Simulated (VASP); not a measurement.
Here is a VASP 6.6.1 calculation.

The input INCAR:

```
PREC = Accurate
ENCUT = 520
EDIFF = 1E-6
ISMEAR = 0
SIGMA = 0.1
LREAL = F
LASPH = T
NELM = 60
ALGO = Normal
ISIF = 2
LWAVE = F
LCHARG = T
GGA = PE
LELF = T
LVHAR = T
NBANDS = 28
```

File KPOINTS:

```
regular mesh
0
Gamma
  12 12 6
```

File POSCAR:

```
GaAs5
1.0
    4.9248803948      0.0000000000      0.0000000000
   -2.4624401974      4.2650715325      0.0000000000
    0.0000000000      0.0000000000      5.9169747743
Ga As
1 5
Direct
    0.0000000000      0.0000000000      0.0000000000
    0.3333333333      0.6666666667      0.7137177327
    0.3333333333      0.6666666667      0.2862822673
    0.6666666667      0.3333333333      0.2862822673
    0.6666666667      0.3333333333      0.7137177327
    0.0000000000      0.0000000000      0.5000000000
```

Potentials or basis: VASP PAW PBE potentials, release 64 (Ga_d, As).

The run is started by

```bash
$ cat potpaw_PBE.64/Ga_d/POTCAR potpaw_PBE.64/As/POTCAR > POTCAR
$ mpirun -np 1 vasp_std > vasp.out
```

Task: Estimate the largest force.

Result: 0.027 eV/Å.

Task: Predict the band gap on the k mesh.

Result: Zero (bands 19 and 20 overlap by 2.95 eV).

Task: What does it give for the pressure?

Result: 0.1 GPa.

Stress tensor (GPa, compression positive):
```
0.06 0.00 0.00
0.00 0.06 0.00
0.00 0.00 0.17
```

The PBE single point behind this (6 atoms in its input) took 5 min of wall time on one MPI rank of Intel Xeon 6975P-C (Granite Rapids). The host was shared with other jobs, which can slow a run.
